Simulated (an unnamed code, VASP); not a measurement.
One calculation of Y, two programs

```
Y
1.0
     0.00000    3.34699    3.34699
     3.34699    0.00000    3.34699
     3.34699    3.34699    0.00000
Y
2
Direct
  0.87500 0.87500 0.87500
  0.12500 0.12500 0.12500
```

Change from the starting cell: volume scaled by 0.84, PAW files.

Alike in both runs: task single point; functional PBE; k mesh 11 × 11 × 11; occupations fermi-dirac, width 0.1 eV; no spin polarisation.

|  | VASP | unnamed code |
| --- | --- | --- |
| version | VASP 6.6.1 | unnamed code |
| potentials or method | VASP PAW PBE potentials, release 64 (Y_sv) | PAW with the unnamed code's default frozen-core files, scalar-relativistic |
| plane-wave cutoff (eV) | 520 | 420 |
| valence electrons in the cell | 22 | 22 |

The unnamed code gave:

- pressure (GPa): 2.3

What did VASP give for the same quantities?

Pressure (GPa): 2.4.

How long it took:

- unnamed code: 5.1 s of wall time on 1 thread of an Arm Neoverse V1, started by `dft run input.yaml --threads 1 --pin off --max-ram 2048MiB --backend cpu --events-out ev --progress --plain --runs-dir out`.

Each run was timed once on a host shared with other jobs, which can slow it. A run may also have computed things that aren't shown. The unnamed code was a development build. These times show the scale of the cost.
